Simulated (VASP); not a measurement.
Here is a VASP 6.6.1 calculation.

POSCAR

```
Si
1.0
    0.0000000000      2.7221197378      2.7221197378
    2.7221197378      0.0000000000      2.7221197378
    2.7221197378      2.7221197378      0.0000000000
Si
2
Direct
    0.2500000000      0.2500000000      0.2500000000
    0.0000000000      0.0000000000      0.0000000000
```

Contents of INCAR.step1:

```
ALGO = Normal ; EDIFF = 1E-8
ENCUT = 500 ; GGA = PE
ISMEAR = 0 ; LASPH = True
LCHARG = False ; LREAL = False
LWAVE = True ; NELM = 80
PREC = Accurate ; SIGMA = 0.01
```

Contents of INCAR.step2:

```
ALGO = Exact ; EDIFF = 1E-8
ENCUT = 500 ; GGA = PE
ISMEAR = 0 ; ISTART = 1
LASPH = True ; LCHARG = False
LOPTICS = True ; LREAL = False
LWAVE = True ; NBANDS = 282
NELM = 1 ; PREC = Accurate
SIGMA = 0.01
```

File INCAR.step3:

```
ALGO = EVGW0 ; EDIFF = 1E-8
ENCUT = 500 ; ENCUTGW = 200
GGA = PE ; ISMEAR = 0
ISTART = 1 ; LASPH = True
LCHARG = False ; LREAL = False
LWAVE = False ; NBANDS = 282
NBANDSGW = 12 ; NELMGW = 1
NOMEGA = 96 ; OMEGAMAX = 20
PREC = Accurate ; PRECFOCK = Fast
SIGMA = 0.01
```

The input KPOINTS:

```
k-points
0
Gamma
  4 4 4
```

Potentials or basis: VASP PAW PBE potentials, release 64 (Si_GW).

Run with:

```bash
$ cat potpaw_PBE.64/Si_GW/POTCAR > POTCAR
$ cp INCAR.step1 INCAR
$ mpirun -np 1 vasp_std > vasp.out
$ cp INCAR.step2 INCAR
$ mpirun -np 1 vasp_std > vasp.out
$ cp INCAR.step3 INCAR
$ mpirun -np 1 vasp_std > vasp.out
```

Question: What does it give for the quasiparticle gap?

Answer: 1.24 eV.

Question: Predict the least direct quasiparticle gap.

Answer: 3.20 eV.

Question: Estimate the band gap of the starting levels on the mesh.

Answer: 0.71 eV.

Question: What does it give for the least direct gap of the starting levels on the mesh?

Answer: 2.54 eV.

Caveat: the k points lie up to 0.50 Å⁻¹ apart; bands, screening cutoff and mesh are small and nothing is extrapolated, so the quasiparticle values aren't converged.

Time and hardware: the VASP run behind this (2 atoms in its input) needed 1.8 min (wall time) on one MPI rank of Intel Xeon 6975P-C (Granite Rapids). The host was shared, so the time is rough.
